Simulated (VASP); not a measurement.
Runs of VASP 6.6.1 on Br. The structure is that of space group Fd-3m (No. 227), or close to it. The cells are those of the table. 

```csv
cell,k mesh,gap on the mesh (eV),pressure (GPa)
"a = 4.968 Å, angles 60.0°, 2 atoms",11 × 11 × 11,none,(a)
"a = 4.935 Å, angles 60.0°, 2 atoms",11 × 11 × 11,none,0.2
"a = 4.952 Å, angles 60.0°, 2 atoms",12 × 12 × 12,none,0.0
"a = 4.952 Å, angles 60.0°, 2 atoms",11 × 11 × 11,none,0.0
```

Alike in all rows: task single point; level PBE; potentials or basis VASP PAW PBE potentials, release 64 (Br); no spin polarisation; cutoff (eV) 520; smearing fermi-dirac 0.05 eV.

Task: Estimate the missing entries.

Result: (a) -0.1.

A k mesh can miss the band edges, and the runs leave out spin-orbit coupling on Br.

A gap of «none» marks levels without a gap at the run's occupations.

Time and hardware: 4 timed runs behind this (PBE single point; inputs of 2 atoms) took 31 to 61 s of wall time each, on one MPI rank of Intel Xeon 8481C or Intel Xeon Platinum 8488C (Sapphire Rapids). The hosts were shared with other jobs, which can slow a run.
